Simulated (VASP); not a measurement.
A run of VASP 6.6.1:

File INCAR:

```
SYSTEM = NaRh5
ALGO = Normal ; EDIFF = 1E-6
ENCUT = 500 ; GGA = PE
GGA_COMPAT = .FALSE. ; ISIF = 2
ISMEAR = 1 ; LASPH = .TRUE.
LCHARG = .FALSE. ; LREAL = .FALSE.
LWAVE = .FALSE. ; NBANDS = 50
NELM = 120 ; PREC = Accurate
SIGMA = 0.1144
```

KPOINTS

```
k-points
0
G
  6 6 6
  0 0 0
```

The input POSCAR:

```
NaRh5
1.0
    4.9735600000      0.0000000000      0.0000000000
   -2.4867800000      4.3072300000      0.0000000000
    0.0000000000      0.0000000000      4.1439920000
Na Rh
1 5
Direct
    0.0000000000      0.0000000000      0.0000000000
    0.5000000000      0.0000000000      0.5000000000
    0.5000000000      0.5000000000      0.5000000000
    0.0000000000      0.5000000000      0.5000000000
    0.3333000000      0.6667000000      0.0000000000
    0.6666000000      0.3333000000      0.0000000000
```

Potentials or basis: VASP PAW PBE potentials, release 64 (Na_pv, Rh_pv).

Launch:

```sh
$ cat potpaw_PBE.64/Na_pv/POTCAR potpaw_PBE.64/Rh_pv/POTCAR > POTCAR
$ mpirun -np 1 vasp_std > vasp.out
```

Hardware: 1 thread of Intel Xeon 8259CL, with other jobs on the host.

Problem. Estimate the wall time of this run.

Solution. Run time: 5.7 min on 1 thread of Intel Xeon 8259CL, with other jobs on the host, peak memory 0.29 GiB. Counts: scf iterations 15, k points 52.
